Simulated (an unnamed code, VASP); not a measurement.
One calculation of Li3Ag2B4, two programs

```
CELL_PARAMETERS angstrom
7.58578 0.00000 0.00000
-3.79289 6.56948 0.00000
0.00000 0.00000 4.39394
ATOMIC_POSITIONS crystal
Li 0.50000 0.00000 0.50000
Li 0.00000 0.50000 0.50000
Li 0.50000 0.50000 0.50000
Ag 0.00000 0.00000 0.75010
Ag 0.00000 0.00000 0.24990
B 0.33333 0.66667 0.00000
B 0.66667 0.33333 0.00000
B 0.33333 0.66667 0.50000
B 0.66667 0.33333 0.50000
```

Alike in both runs: task relaxation of cell and atoms; functional PBE; k mesh 6 × 6 × 8; occupations gaussian, width 0.1 eV; no spin polarisation.

```csv
,VASP,unnamed code
version,VASP 6.6.1,unnamed code
potentials or method,"VASP PAW PBE potentials, release 64 (Li_sv, Ag, B)","scalar-relativistic, plane waves, PAW"
plane-wave cutoff (eV),600,420
valence electrons in the cell,43,59
```

```tsv
	VASP	unnamed code	unnamed code less VASP
gap on the k mesh at the Fermi level, each at its own relaxed structure (eV)	none	none	-
relaxed volume (Å³/atom)	24.36	24.52	+0.163
relaxed length of the cell vector where the two differ most in proportion (Å)	4.260	4.280	+0.0203
```

A gap of «none» marks a metal or a gap that the smearing closes. VASP's potentials hold 43 valence electrons a cell and the unnamed code's 59, so a difference there can come from the potentials and not from the codes.

Noted on VASP's run: the cutoff is under 1.25 times that of the potentials, so the pressure is a little rough.

Run times:

|  | VASP | unnamed code |
| --- | --- | --- |
| wall time | not given | 90 s |
| run on | 1 core | 1 thread |
| processor | AMD EPYC 9R45 (Zen 5) | Intel Xeon at 2.8 GHz (Skylake/Cascade Lake) |
| launch command | `mpirun -np 1 vasp_std > vasp.out` | `dft run input.yaml --threads 1 --pin off --max-ram 2560MiB --backend cpu --events-out ev --progress --plain --runs-dir out` |

Each time is that of a single run on a host shared with other jobs, which can slow it. The unnamed code's time covers its whole relaxation, of 6 steps. The unnamed code was a development build.
